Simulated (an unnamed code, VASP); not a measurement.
**CdBr in VASP and in the unnamed code**

INCAR

```
ALGO = Normal
EDIFF = 1E-6
ENCUT = 520
GGA = PE
ISIF = 2
ISMEAR = -1
LASPH = T
LCHARG = T
LELF = T
LREAL = F
LVHAR = T
LWAVE = F
NBANDS = 16
NELM = 60
PREC = Accurate
SIGMA = 0.05
```

KPOINTS

```
k-points
0
Gamma
  8 8 8
```

POSCAR

```
CdBr
1.0
    0.0000000000      3.0723910300      3.0723910300
    3.0723910300      0.0000000000      3.0723910300
    3.0723910300      3.0723910300      0.0000000000
Cd Br
1 1
Direct
    0.0021810000      0.0051800000      0.0169940000
    0.4980280000      0.5049840000      0.4974010000
```

Contents of input.yaml:

```yaml
crystal:
  lattice:
    - [0.0, 3.07239103, 3.07239103]
    - [3.07239103, 0.0, 3.07239103]
    - [3.07239103, 3.07239103, 0.0]
  atoms:
    - { symbol: Cd, position: [0.002181, 0.00518, 0.016994] }
    - { symbol: Br, position: [0.498028, 0.504984, 0.497401] }
kpoints:
  mp_grid: { grid: [8, 8, 8] }
scf:
  occupations: { method: fermi_dirac, width: 0.05 }
hamiltonian:
  xc: pbe
  pseudopotentials: { kind: all_electron, lapw: { basis_error: 0.001 } }
output:
  forces: true
  stress: true
  eigenvalues: true
  populations: true
```

Change from the starting cell: atoms moved at random, drawn with an rms of 0.05 Å.

Alike in both runs: task single point; functional PBE; k mesh 8 × 8 × 8; occupations fermi-dirac, width 0.05 eV; no spin polarisation.

|  | VASP | unnamed code |
| --- | --- | --- |
| version | VASP 6.6.1 | unnamed code |
| potentials or method | VASP PAW PBE potentials, release 64 (Cd, Br), cutoff 520 eV | all-electron LAPW, scalar-relativistic |

The unnamed code gave:

* gap on the k mesh at the Fermi level (eV): none
* pressure (GPa): 1.2
* traceless stress, the component that is largest in VASP (GPa): -0.06
* rms of the force components (eV/Å): 0.060

Task: Which values does VASP return?

Result: gap on the k mesh at the Fermi level (eV): none; pressure (GPa): 1.3; traceless stress, the component that is largest in VASP (GPa): -0.06; rms of the force components (eV/Å): 0.062.

Atom by atom the forces differ by 0.002 eV/Å (rms over components). A gap of «none» marks a metal or a gap that the smearing closes. The unnamed code ran all-electron here, and VASP with PAW potentials.

How long it took:

|  | VASP | unnamed code |
| --- | --- | --- |
| wall time | not given | 89 s |
| run on | 1 core | 1 thread |
| processor | AMD EPYC 7R43 (Zen 3) | Arm Neoverse V1 |
| launch command | `mpirun -np 1 vasp_std > vasp.out` | `dft run input.yaml --threads 1 --pin off --max-ram 3072MiB --backend cpu --events-out ev --progress --plain --runs-dir out` |

Each time is that of a single run on a host shared with other jobs, which can slow it. A run may also have computed things that aren't shown. The unnamed code was a development build. These times show the scale of the cost.
